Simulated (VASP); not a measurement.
# Mg5O (P6/mmm) in VASP: notebook, part 2 of 2

VASP 6.6.1.

### 5 Single point, PBE, collinear spin, ferromagnetic start

Input file INCAR:

```
SYSTEM = Mg5O
ALGO = Normal
EDIFF = 1E-7
ENCUT = 520
GGA = PE
ISIF = 2
ISMEAR = 0
ISPIN = 2
LASPH = .TRUE.
LCHARG = .FALSE.
LORBIT = 11
LREAL = .FALSE.
LWAVE = .FALSE.
MAGMOM = 0 0 0 0 0 1
NBANDS = 21
NELM = 150
PREC = Accurate
SIGMA = 0.1
```

Input file KPOINTS:

```
k-points
0
G
  6 6 4
  0 0 0
```

Input file POSCAR:

```
Mg5O
1.0
    4.4903803100      0.0000000000      0.0000000000
   -2.2451901600      3.8887834200      0.0000000000
    0.0000000000      0.0000000000      6.3144456200
Mg O
5 1
Direct
    0.0000000000      0.0000000000      0.6886896600
    0.0000000000      0.0000000000      0.3113103400
    0.5000000000      0.0000000000      0.0000000000
    0.0000000000      0.5000000000      0.0000000000
    0.5000000000      0.5000000000      0.0000000000
    0.0000000000      0.0000000000      0.0000000000
```

Potentials or basis: VASP PAW PBE potentials, release 64 (Mg, O).

Launch:

```sh
$ cat potpaw_PBE.64/Mg/POTCAR potpaw_PBE.64/O/POTCAR > POTCAR
$ mpirun -np 1 vasp_std > vasp.out
```

OUTCAR:

```text
SYSTEM = Mg5O
   EDIFF = 1E-7
   ENCUT = 520
   GGA = PE
   ISIF = 2
   ISMEAR = 0
   ISPIN = 2
   LASPH = .TRUE.
   LORBIT = 11
   LREAL = .FALSE.
   NELM = 150
   PREC = Accurate

 ion  position               nearest neighbor table
   1  0.000  0.000  0.689-   6 1.97   2 2.38   5 2.98   5 2.98   3 2.98   3 2.98   4 2.98   4 2.98

   2  0.000  0.000  0.311-   6 1.97   1 2.38   5 2.98   5 2.98   3 2.98   3 2.98   4 2.98   4 2.98

   3  0.500  0.000  0.000-   4 2.25   4 2.25   6 2.25   6 2.25   5 2.25   5 2.25   1 2.98   2 2.98
                             1 2.98   2 2.98
   4  0.000  0.500  0.000-   3 2.25   3 2.25   5 2.25   5 2.25   6 2.25   6 2.25   2 2.98   2 2.98
                             1 2.98   1 2.98
   5  0.500  0.500  0.000-   6 2.25   6 2.25   4 2.25   4 2.25   3 2.25   3 2.25   1 2.98   1 2.98
                             2 2.98   2 2.98
   6  0.000  0.000  0.000-   1 1.97   2 1.97   5 2.25   5 2.25   3 2.25   3 2.25   4 2.25   4 2.25

  LATTYP: Found a hexagonal cell.
 ALAT       =     4.4903803100
 C/A-ratio  =     1.4062162187

  Lattice vectors:

 A1 = (   4.4903803100,   0.0000000000,   0.0000000000)
 A2 = (  -2.2451901600,   3.8887834200,   0.0000000000)
 A3 = (   0.0000000000,   0.0000000000,   6.3144456200)

Analysis of symmetry for initial positions (statically):
=====================================================================
 Subroutine PRICEL returns:
 Original cell was already a primitive cell.

 Routine SETGRP: Setting up the symmetry group for a
 hexagonal supercell.

 Subroutine GETGRP returns: Found 24 space group operations
 (whereof 24 operations were pure point group operations)
 out of a pool of 24 trial point group operations.

The static configuration has the point symmetry D_6h.

Analysis of symmetry for dynamics (positions and initial velocities):
=====================================================================
 Subroutine PRICEL returns:
 Original cell was already a primitive cell.

 Routine SETGRP: Setting up the symmetry group for a
[... 187 lines left out ...]
      2      -4.2021      1.00000
      3      -3.8159      1.00000
      4      -3.8159      1.00000
      5      -2.8216      1.00000
      6       0.9757      1.00000
[... 459 lines left out ...]
      6       1.1093      1.00000
[... 12 lines left out ...]
     19      10.4293      0.00000
     20      10.4293      0.00000
 Fermi energy:         3.2708958821

 spin component 2

 k-point     1 :       0.0000    0.0000    0.0000
  band No.  band energies     occupation
      1     -17.8141      1.00000
      2      -4.2022      1.00000
      3      -3.8160      1.00000
      4      -3.8160      1.00000
      5      -2.8216      1.00000
      6       0.9758      1.00000
[... 459 lines left out ...]
      6       1.1093      1.00000
[... 12 lines left out ...]
     19      10.4293      0.00000
     20      10.4293      0.00000
 [bands above 20 left out]

------------------------ aborting loop because EDIFF is reached ----------------------------------------

  FORCE on cell =-STRESS in cart. coord.  units (eV):
  Direction    XX          YY          ZZ          XY          YZ          ZX
  --------------------------------------------------------------------------------------
  -------------------------------------------------------------------------------------
  Total       24.5682565     24.5682565     12.8707284     -0.0000000     -0.0000000     -0.0000000
  in kB      356.9873366    356.9873364    187.0172206     -0.0000005     -0.0000000     -0.0000000
  external PRESSURE =     300.3306312 kB  Pullay stress =       0.0000000 kB

 VOLUME and BASIS-vectors are now :
 -----------------------------------------------------------------------------
  energy-cutoff  :      520.00
  volume of cell :      110.26
      direct lattice vectors                 reciprocal lattice vectors
     4.490380310  0.000000000  0.000000000     0.222698286  0.128574916  0.000000000
    -2.245190160  3.888783420  0.000000000     0.000000000  0.257149831  0.000000000
     0.000000000  0.000000000  6.314445620     0.000000000  0.000000000  0.158367030

 POSITION                                       TOTAL-FORCE (eV/Angst)
 -----------------------------------------------------------------------------------
      0.00000      0.00000      4.34869        -0.000000     -0.000000      0.608113
      0.00000      0.00000      1.96575         0.000000      0.000000     -0.608113
      2.24519      0.00000      0.00000         0.000000     -0.000000      0.000000
     -1.12260      1.94439      0.00000         0.000000     -0.000000      0.000000
      1.12260      1.94439      0.00000         0.000000     -0.000000      0.000000
      0.00000      0.00000      0.00000         0.000000     -0.000000      0.000000
 -----------------------------------------------------------------------------------
    total drift:                               -0.000000     -0.000000     -0.000000

  FREE ENERGIE OF THE ION-ELECTRON SYSTEM (eV)
  ---------------------------------------------------
  free  energy   TOTEN  =        -7.8933795012 eV

  energy  without entropy=       -7.8853234127  energy(sigma->0) =       -7.88935146

 total charge

# of ion       s       p       d       tot
------------------------------------------
    1        0.252   0.138   0.028   0.417
    2        0.252   0.138   0.028   0.417
    3        0.314   0.254   0.039   0.608
    4        0.314   0.254   0.039   0.608
    5        0.314   0.254   0.039   0.608
    6        1.573   3.527   0.000   5.100
--------------------------------------------------
tot          3.019   4.566   0.174   7.760

 magnetization (x)

# of ion       s       p       d       tot
------------------------------------------
    1       -0.000   0.000   0.000   0.000
    2       -0.000   0.000   0.000   0.000
    3        0.000   0.000   0.000   0.000
    4        0.000   0.000   0.000   0.000
    5        0.000   0.000   0.000   0.000
    6       -0.000  -0.000   0.000  -0.000
--------------------------------------------------
tot         -0.000  -0.000   0.000  -0.000
```

OSZICAR:

```text
N       E                     dE             d eps       ncg     rms          rms(c)
DAV:   1     0.504351957240E+02    0.50435E+02   -0.49173E+03  1764   0.566E+02
DAV:   2    -0.448673091042E+01   -0.54922E+02   -0.48670E+02  2182   0.109E+02
DAV:   3    -0.981911799460E+01   -0.53324E+01   -0.52696E+01  2274   0.308E+01
DAV:   4    -0.985716708859E+01   -0.38049E-01   -0.38037E-01  2039   0.309E+00
DAV:   5    -0.985747865945E+01   -0.31157E-03   -0.31157E-03  2152   0.289E-01    0.982E+00
DAV:   6    -0.802504054557E+01    0.18324E+01   -0.67741E+00  1917   0.151E+01    0.332E+00
DAV:   7    -0.793294670363E+01    0.92094E-01   -0.27030E-01  1954   0.330E+00    0.163E+00
DAV:   8    -0.789486829558E+01    0.38078E-01   -0.84301E-02  2013   0.166E+00    0.408E-01
DAV:   9    -0.789301203593E+01    0.18563E-02   -0.11377E-02  2023   0.608E-01    0.259E-01
DAV:  10    -0.789346793912E+01   -0.45590E-03   -0.10631E-03  2063   0.178E-01    0.101E-01
DAV:  11    -0.789337875734E+01    0.89182E-04   -0.72675E-04  2125   0.173E-01    0.424E-02
DAV:  12    -0.789338510563E+01   -0.63483E-05   -0.71439E-05  2009   0.488E-02    0.250E-02
DAV:  13    -0.789337845650E+01    0.66491E-05   -0.32375E-05  2169   0.323E-02    0.507E-03
DAV:  14    -0.789337920946E+01   -0.75297E-06   -0.19779E-06  1969   0.965E-03    0.189E-03
DAV:  15    -0.789337942883E+01   -0.21937E-06   -0.55394E-07  2062   0.396E-03    0.182E-03
DAV:  16    -0.789337950121E+01   -0.72384E-07   -0.97108E-08  1604   0.183E-03
   1 F= -.78933795E+01 E0= -.78893515E+01  d E =-.805609E-02  mag=    -0.0000
```

stdout:

```text
POSCAR found type information on POSCAR MgO
 POSCAR found :  2 types and       6 ions
 scaLAPACK will be used
 LDA part: xc-table for (Slater+PW92), standard interpolation
 POSCAR, INCAR and KPOINTS ok, starting setup
 FFT: planning ... GRIDC
 FFT: planning ... GRID_SOFT
 FFT: planning ... GRID
 WAVECAR not read
 entering main loop
```

Run time: 47 s. Hardware: 1 thread of Intel Xeon 6975P-C (Granite Rapids), shared host; peak memory 0.31 GiB.

Results:

```
Free energy                                           : -7.8934 eV
Pressure                                              : 30.0 GPa
Largest force                                         : 0.608 eV/Å
Band gap on the k mesh                                : zero (filled and empty bands overlap)
Net moment                                            : 0.00 μB per cell
Valence electrons inside the program's atomic spheres : Mg 0.42, 0.61 (each value once); O 5.10
```

Forces in eV/Å, atoms in the order of the input:
```
Mg   0.000  0.000  0.608
Mg   0.000  0.000 -0.608
Mg   0.000  0.000  0.000
Mg   0.000  0.000  0.000
Mg   0.000  0.000  0.000
O    0.000  0.000  0.000
```

Stress tensor (GPa, compression positive):
```
35.70  0.00  0.00
 0.00 35.70  0.00
 0.00  0.00 18.70
```

Caveat: the stress differs along the axes, from 19 to 36 GPa.

### 6 Single point, PBE

This run uses another cell than the first one, of 31.22 Å³/atom.

Input file INCAR:

```
SYSTEM = Mg5O
PREC = Accurate
ENCUT = 520
EDIFF = 1E-6
ISMEAR = 0
SIGMA = 0.1
LREAL = .FALSE.
LASPH = .TRUE.
NELM = 60
ALGO = Normal
ISIF = 2
LWAVE = .FALSE.
LCHARG = .FALSE.
GGA = PE
NBANDS = 17
```

Input file KPOINTS:

```
regular mesh
0
G
  12 12 6
  0 0 0
```

Input file POSCAR:

```
Mg5O
1.0
    5.6669256294      0.0000000000      0.0000000000
   -2.8334628147      4.9077015564      0.0000000000
    0.0000000000      0.0000000000      6.7344222885
Mg O
5 1
Direct
    0.0000000000      0.0000000000      0.7130080162
    0.0000000000      0.0000000000      0.2869919838
    0.5000000000      0.0000000000      0.0000000000
    0.0000000000      0.5000000000      0.0000000000
    0.5000000000      0.5000000000      0.0000000000
    0.0000000000      0.0000000000      0.0000000000
```

Potentials or basis: VASP PAW PBE potentials, release 64 (Mg, O).

Launch:

```sh
$ cat potpaw_PBE.64/Mg/POTCAR potpaw_PBE.64/O/POTCAR > POTCAR
$ mpirun -np 1 vasp_std > vasp.out
```

Wall time 2 min (1 thread of Intel Xeon 6975P-C (Granite Rapids), shared host); peak memory 0.41 GiB.

The run converged. Its results:

| Quantity | Value |
| --- | --- |
| Free energy | -13.0741 eV |
| Pressure | -0.1 GPa |
| Largest force | 0.004 eV/Å |
| Band gap on the k mesh | zero (bands 8 and 9 overlap by 1.73 eV) |

Forces on the atoms (eV/Å):
```
Mg   0.000  0.000  0.004
Mg   0.000  0.000 -0.004
Mg   0.000  0.000  0.000
Mg   0.000  0.000  0.000
Mg   0.000  0.000  0.000
O    0.000  0.000  0.000
```

Levels at points of the mesh, in eV from the Fermi level:
| k point | band 6 | band 7 | band 8 | band 9 | band 10 | band 11 |
| --- | --- | --- | --- | --- | --- | --- |
| (0.00, 0.00, 0.00) | -1.61 | -0.62 | -0.36 | 1.04 | 1.04 | 2.17 |
| (0.50, 0.00, 0.00) | -2.11 | -1.46 | 0.03 | 0.84 | 0.87 | 1.21 |
| (0.00, 0.00, 0.50) | -2.30 | -0.33 | 1.15 | 1.15 | 1.23 | 2.05 |
| (0.50, 0.00, 0.50) | -2.02 | -1.58 | -0.82 | 0.12 | 1.25 | 1.38 |

### 7 Summary

| task | spin | cell | k mesh | cutoff (eV) | gap on the mesh (eV) | pressure (GPa) | largest force (eV/Å) |
| --- | --- | --- | --- | --- | --- | --- | --- |
| single point | off | a = 4.490, b = 4.490, c = 6.314 Å, angles 90.0, 90.0, 120.0°, 6 atoms, atomic positions A | 6 × 6 × 4 | 520 | none | 30.0 | 0.61 |
| single point | off | a = 5.655, b = 5.655, c = 6.736 Å, angles 90.0, 90.0, 120.0°, 6 atoms, atomic positions B | 6 × 6 × 4 | 520 | none | 0.0 | 0.01 |
| relaxation of cell and atoms | off | relaxed from a = 4.490, b = 4.490, c = 6.314 Å, angles 90.0, 90.0, 120.0°, 6 atoms, atomic positions A | 6 × 6 × 4 | 600 | none | 0.1 | 0.01 |
| single point | collinear, ferromagnetic start | a = 4.490, b = 4.490, c = 6.314 Å, angles 90.0, 90.0, 120.0°, 6 atoms, atomic positions A | 6 × 6 × 4 | 520 | none | 30.0 | 0.61 |
| single point | off | a = 5.667, b = 5.667, c = 6.734 Å, angles 90.0, 90.0, 120.0°, 6 atoms, atomic positions C | 12 × 12 × 6 | 520 | none | -0.1 | - |

Alike in all rows: level PBE; potentials or basis VASP PAW PBE potentials, release 64 (Mg, O); smearing gaussian 0.1 eV.

Caveats: the stress differs along the axes, from 19 to 36 GPa (at least some runs); the volume moved by over 15 % at a fixed basis, so the end points are rough (at least some runs).

Total energies depend on the potentials used, so only differences within one code and one set of settings carry meaning.
